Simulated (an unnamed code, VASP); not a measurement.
# K in VASP and in the unnamed code

```
CELL_PARAMETERS angstrom
4.76240 0.00000 0.00000
-2.38120 4.12436 0.00000
0.00000 0.00000 7.82997
ATOMIC_POSITIONS crystal
K 0.33333 0.66667 0.25000
K 0.65141 0.37510 0.71357
```

Change from the starting cell: one atom moved.

Alike in both runs: task single point; functional PBE; k mesh 9 × 9 × 6; occupations gaussian, width 0.1 eV; no spin polarisation.

|  | VASP | unnamed code |
| --- | --- | --- |
| version | VASP 6.6.1 | unnamed code |
| potentials or method | VASP PAW PBE potentials, release 64 (K_sv), cutoff 520 eV | scalar-relativistic, plane waves, PAW |
| valence electrons in the cell | 18 | 18 |

|  | VASP | unnamed code | unnamed code less VASP |
| --- | --- | --- | --- |
| gap on the k mesh at the Fermi level (eV) | none | none | - |
| pressure (GPa) | -0.1 | -0.1 | +0.01 |
| traceless stress, the component that is largest in VASP (GPa) | -0.09 | -0.09 | 0.000 |
| rms of the force components (eV/Å) | 0.058 | 0.060 | +0.0020 |

Atom by atom the forces differ by 0.002 eV/Å (rms over components). A gap of «none» marks a metal or a gap that the smearing closes.

Cost of the runs:

|  | VASP | unnamed code |
| --- | --- | --- |
| wall time | not given | 38 s |
| run on | 1 core | 1 thread |
| processor | Intel Xeon Platinum 8559C (Emerald Rapids) | not recorded |
| launch command | `mpirun -np 1 vasp_std > vasp.out` | `dft run input.yaml --threads 1 --pin off --max-ram 1331MiB --backend cpu --events-out ev --progress --plain --runs-dir out` |

Each time is that of a single run on a host shared with other jobs, which can slow it. A time includes anything else that the run computed. The unnamed code was a development build. These times show the scale of the cost.
